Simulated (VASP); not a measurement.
# Mg3Zn5S8: single point with r2SCAN

The system is Mg3Zn5S8.

```
CELL_PARAMETERS angstrom
10.93117 0.00000 0.00000
0.00000 10.93117 0.00000
0.00000 0.00000 10.93117
ATOMIC_POSITIONS crystal
Zn 0.99479 0.00660 0.99952
Zn 0.99823 0.49451 0.00006
Zn 0.99971 0.49266 0.50017
Zn 0.50223 0.49433 0.99991
Zn 0.50049 0.49261 0.49969
Zn 0.24823 0.25573 0.99966
Zn 0.24993 0.25686 0.49950
Zn 0.75145 0.25245 0.99994
Zn 0.75002 0.25395 0.50011
Zn 0.75204 0.74825 0.99983
Zn 0.25024 0.49255 0.24977
Zn 0.24966 0.49254 0.75003
Zn 0.75127 0.00687 0.24614
Zn 0.75181 0.00593 0.75328
Zn 0.75030 0.49449 0.24819
Zn 0.75022 0.49429 0.75196
Zn 0.99794 0.25427 0.24774
Zn 0.99828 0.25395 0.75109
Zn 0.50142 0.25543 0.24985
Zn 0.50187 0.25524 0.75037
Mg 0.99604 0.00751 0.49894
Mg 0.50487 0.00555 0.99933
Mg 0.50343 0.00714 0.49968
Mg 0.24802 0.74420 0.99957
Mg 0.24973 0.74268 0.49983
Mg 0.75001 0.74624 0.49936
Mg 0.24745 0.00699 0.24739
Mg 0.24795 0.00741 0.75147
Mg 0.99596 0.74616 0.24609
Mg 0.99604 0.74677 0.75318
Mg 0.50358 0.74489 0.24739
Mg 0.50343 0.74378 0.75139
S 0.11796 0.13395 0.11853
S 0.12368 0.13880 0.62368
S 0.12403 0.61111 0.12535
S 0.12261 0.61236 0.62718
S 0.62932 0.13485 0.12876
S 0.63085 0.13342 0.63128
S 0.63133 0.61695 0.11872
S 0.62597 0.61098 0.62402
S 0.37582 0.37397 0.12416
S 0.37577 0.37379 0.62507
S 0.37567 0.87555 0.12344
S 0.37600 0.87535 0.62605
S 0.87415 0.37409 0.12356
S 0.87419 0.37392 0.62578
S 0.86988 0.88114 0.11968
S 0.87002 0.88042 0.62921
S 0.37467 0.13801 0.37437
S 0.37622 0.13820 0.87609
S 0.37693 0.61159 0.37338
S 0.37505 0.61148 0.87491
S 0.86950 0.13440 0.36873
S 0.87442 0.13019 0.87460
S 0.87492 0.61188 0.37471
S 0.86998 0.61622 0.88045
S 0.12353 0.37319 0.37350
S 0.12276 0.37471 0.87475
S 0.12283 0.87487 0.37467
S 0.11896 0.88058 0.88075
S 0.62575 0.37453 0.37444
S 0.62635 0.37317 0.87592
S 0.63106 0.88057 0.36867
S 0.63460 0.87496 0.87456
```

- Program: VASP 6.6.1
- Task: single point
- Functional: r2SCAN
- Potentials or basis: VASP PAW PBE potentials, release 64 (Zn, Mg, S)
- Cutoff: 520 eV
- k mesh: 1 × 1 × 1, shifted
- Occupations: fermi-dirac, width 0.05 eV
- Spin: no spin polarisation
- Dipole correction: no
- Further INCAR settings: LREAL = Auto; ALGO = Normal; EDIFF = 1e-06; NBANDS = 266; ISYM = 0

The pressure is 0.9 GPa, the largest force is 0.161 eV/Å and the band gap on the k mesh is 3.95 eV.

Forces on the atoms (eV/Å):
```
Zn  -0.027 -0.015 -0.008
Zn  -0.001 -0.026 -0.011
Zn  -0.002 -0.007 -0.005
Zn  -0.006 -0.024 -0.009
Zn  -0.012 -0.008  0.003
Zn  -0.003 -0.003 -0.007
Zn  -0.004 -0.021  0.004
Zn  -0.017 -0.013 -0.015
Zn  -0.015 -0.002 -0.007
Zn  -0.017 -0.006 -0.013
Zn  -0.009 -0.010 -0.003
Zn   0.004 -0.008 -0.006
Zn  -0.019 -0.014 -0.023
Zn  -0.028 -0.006 -0.008
Zn  -0.014 -0.026 -0.004
Zn  -0.009 -0.024 -0.010
Zn  -0.005  0.001 -0.009
Zn  -0.009 -0.003 -0.010
Zn  -0.017 -0.002 -0.010
Zn  -0.011  0.003 -0.011
Mg   0.007  0.003  0.006
Mg   0.000  0.002  0.003
Mg   0.003 -0.001  0.007
Mg   0.010  0.005  0.006
Mg   0.007  0.007  0.009
Mg   0.009  0.000  0.007
Mg   0.006 -0.004  0.003
Mg   0.009  0.003  0.004
Mg   0.010 -0.002  0.011
Mg   0.005  0.005  0.007
Mg   0.005  0.002  0.000
Mg   0.002  0.001  0.003
S    0.080 -0.064  0.086
S    0.001 -0.147  0.000
S   -0.004  0.160 -0.002
S    0.002  0.153 -0.006
S   -0.070 -0.064 -0.068
S   -0.062 -0.068 -0.071
S   -0.065  0.083  0.085
S    0.005  0.161  0.000
S    0.010  0.012  0.014
S    0.011  0.012  0.005
S   -0.002 -0.008 -0.010
S   -0.006 -0.009 -0.011
S    0.011  0.014  0.007
S    0.017  0.012  0.007
S    0.078 -0.073  0.086
S    0.072 -0.086 -0.080
S    0.005 -0.143 -0.003
S    0.005 -0.145 -0.001
S   -0.001  0.156 -0.001
S    0.000  0.151  0.002
S    0.089 -0.063  0.086
S    0.017  0.015  0.022
S    0.000  0.159 -0.003
S    0.079  0.086 -0.066
S    0.011  0.011  0.003
S    0.006  0.012  0.012
S   -0.013 -0.005 -0.016
S    0.070 -0.086 -0.084
S    0.017  0.016  0.008
S    0.011  0.015  0.015
S   -0.081 -0.079  0.075
S   -0.143  0.001  0.005
```

Stress tensor (GPa, compression positive):
```
 0.88 -0.01  0.03
-0.01  0.99  0.01
 0.03  0.01  0.86
```

Levels at points of the mesh, in eV from the valence-band top:
```csv
k point,band 225,band 226,band 227,band 228,band 229,band 230,band 231,band 232
"(0.25, 0.25, 0.25)",-0.29,-0.28,-0.01,0.00,3.97,4.31,4.32,4.39
```

It took 9.8 min on 1 × NVIDIA H100 80GB with 1 thread of AMD EPYC 7R13 Processor (Zen 3) (shared host), peak memory 2.5 GiB.

Caveat: the PAW data sets were made with another functional, which shifts forces and pressure a little; a shifted mesh leaves out Γ, where band edges can lie. A k mesh can miss the band edges.
